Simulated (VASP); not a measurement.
## Co: single point with RPBE

Co:

```
Co
1.0
     2.30577    0.00000    0.00000
     0.00000    2.30577    0.00000
     0.00000    0.00000    2.30577
Co
1
Direct
  0.00000 0.00000 0.00000
```

| Item | Value |
| --- | --- |
| Program | VASP 6.6.1 |
| Task | single point |
| Functional | RPBE |
| Potentials or basis | VASP PAW PBE potentials, release 64 (Co) |
| Cutoff | 600 eV |
| k mesh | 22 × 22 × 22 |
| Occupations | fermi-dirac, width 0.1 eV |
| Spin | no spin polarisation |
| Dipole correction | no |
| Further INCAR settings | ALGO = Normal; EDIFF = 1e-06; NBANDS = 10 |

```
Pressure : -0.6 GPa
```

Levels at points of the mesh, in eV from the Fermi level:
```tsv
k point	band 2	band 3	band 4	band 5	band 6	band 7	band 8	band 9
(0.00, 0.00, 0.00)	-3.43	-3.43	0.46	0.46	0.46	19.97	19.97	19.97
(0.50, 0.00, 0.00)	-2.91	-1.09	-0.80	-0.80	0.57	4.68	24.06	26.92
(0.50, 0.50, 0.00)	-2.48	-0.54	-0.54	1.32	5.50	5.50	11.73	12.77
(0.50, 0.50, 0.50)	-3.09	-3.09	1.38	1.38	12.58	12.58	12.58	13.33
```

Run time: 26 s on 1 thread of Intel Xeon 6975P-C, with other jobs on the host, peak memory 0.17 GiB.

Caveat: the PAW data sets were made with another functional, which shifts forces and pressure a little; the run has no spin polarisation. Spin polarisation is off, so any magnetic state and its effect on volume and gap are missing.
